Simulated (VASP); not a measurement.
Set up this calculation in VASP 6.6.1, as the native input.

| Item | Value |
| --- | --- |
| Task | electric field gradients |
| Functional | LDA |
| Potentials or basis | VASP PAW LDA potentials, release 64 (Cd_sv_GW, B, Cl, O) |
| Cutoff | 520 eV |
| k mesh | 4 × 4 × 7 |
| Occupations | fermi-dirac, width 0.02 eV |
| Spin | no spin polarisation |
| Dipole correction | no |
| Further INCAR settings | LREAL = Auto; ALGO = Normal; EDIFF = 1e-08; NBANDS = 100 |

The structure of Cd5B3ClO9 lies in POSCAR:

```
Cd5B3ClO9
1.0
    4.0860000000     -8.0305000000      0.0000000000
    4.0860000000      8.0305000000      0.0000000000
   -0.5610688069      0.0000000000      3.4284942182
Cd B Cl O
5 3 1 9
Direct
    0.9903735382      0.7342268925      0.5663853733
    0.7342268925      0.9903735382      0.5663853733
    0.3113920906      0.6630049340      0.9123212647
    0.6630049340      0.3113920906      0.9123212647
    0.2871760360      0.2871760360      0.3101155091
    0.6210621312      0.6210621312      0.9737874750
    0.9720919015      0.3689032533      0.3370023348
    0.3689032533      0.9720919015      0.3370023348
    0.0491785822      0.0491785822      0.7116196685
    0.7760194747      0.6235675177      0.0194630622
    0.6235675177      0.7760194747      0.0194630622
    0.4501900285      0.4501900285      0.8743426839
    0.1619040572      0.4552965307      0.3466027451
    0.4552965307      0.1619040572      0.3466027451
    0.1965731704      0.8359475676      0.1252643938
    0.8359475676      0.1965731704      0.1252643938
    0.9120870824      0.4534452110      0.5552081578
    0.4534452110      0.9120870824      0.5552081578
```

The input as run:

INCAR

```
SYSTEM = Cd5B3ClO9
PREC     = Accurate       ! precision mode
ENCUT    = 520            ! plane-wave cutoff, eV
EDIFF    = 1E-8           ! SCF threshold, eV
ISMEAR   = -1             ! smearing method
SIGMA    = 0.02           ! smearing width, eV
LREAL    = Auto         
LASPH    = .TRUE.         ! aspherical terms in the spheres
NELM     = 120            ! most SCF steps
ALGO     = Normal         ! electronic algorithm
ISIF     = 2              ! what is computed and relaxed
LWAVE    = .FALSE.        ! write WAVECAR
LCHARG   = .FALSE.        ! write CHGCAR
GGA      = CA             ! functional
LEFG     = .TRUE.       
NBANDS   = 100            ! bands
GGA_COMPAT= .FALSE.
```

KPOINTS

```
regular mesh
0
G
  4 4 7
  0 0 0
```

Potentials or basis: VASP PAW LDA potentials, release 64 (Cd_sv_GW, B, Cl, O).

The run is started by

```console
$ cat potpaw_LDA.64/Cd_sv_GW/POTCAR potpaw_LDA.64/B/POTCAR potpaw_LDA.64/Cl/POTCAR potpaw_LDA.64/O/POTCAR > POTCAR
$ mpirun -np 1 vasp_std > vasp.out
```

It gave:

```
Pressure                                : -6.0 GPa
Largest force                           : 0.165 eV/Å
Band gap on the k mesh                  : 1.84 eV (least direct gap 1.91 eV)
Largest electric field gradient by atom : Cd +40.4, +32.6, -43.4 (each value once); B +33.0, +32.8 (each value once); Cl +46.8; O -46.3, -81.0, -41.3, -70.5, -51.2 (each value once) V/Å²
```

Caveat: the cell stands under tension; without QUAD_EFG the Cq values of the log hold for a quadrupole moment of 1 mb, not for the nuclei.

Wall time 56 min on 1 thread of Intel(R) Xeon(R) Platinum 8488C (Sapphire Rapids), on a shared host, peak memory 0.64 GiB.
